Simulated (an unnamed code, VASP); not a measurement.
## Two plane-wave programs on Bi3O

```
CELL_PARAMETERS angstrom
0.00000 3.69798 3.69798
3.69798 0.00000 3.69798
3.69798 3.69798 0.00000
ATOMIC_POSITIONS crystal
Bi 0.00000 0.00000 0.00000
Bi 0.25000 0.25000 0.25000
Bi 0.75000 0.75000 0.75000
O 0.50000 0.50000 0.50000
```

Change from the starting cell: species swapped into the Sn3Bi type (Fm-3m, No. 225).

Alike in both runs: task relaxation of cell and atoms; functional PBE; k mesh 12 × 12 × 12; occupations gaussian, width 0.1 eV; no spin polarisation.

|  | VASP | unnamed code |
| --- | --- | --- |
| version | VASP 6.6.1 | unnamed code |
| potentials or method | VASP PAW PBE potentials, release 64 (Bi_d, O) | scalar-relativistic, plane waves, PAW |
| plane-wave cutoff (eV) | 600 | 420 |
| valence electrons in the cell | 51 | 51 |

|  | VASP | unnamed code | unnamed code less VASP |
| --- | --- | --- | --- |
| gap on the k mesh at the Fermi level, each at its own relaxed structure (eV) | none | none | - |
| relaxed volume (Å³/atom) | 24.85 | 24.87 | +0.020 |
| relaxed length of the cell vector where the two differ most in proportion (Å) | 5.199 | 5.201 | +0.0014 |

A gap of «none» marks a metal or a gap that the smearing closes.

Neither program's run includes spin-orbit coupling.

Run times:

- unnamed code: 64 s of wall time on 1 thread of an Intel Xeon Platinum 8259CL (Skylake/Cascade Lake), started by `dft run input.yaml --threads 1 --pin off --max-ram 2560MiB --backend cpu --events-out ev --progress --plain --runs-dir out`.

Each run was timed once on a host shared with other jobs, which can slow it. The unnamed code's time covers its whole relaxation, of 6 steps. The unnamed code was a development build.
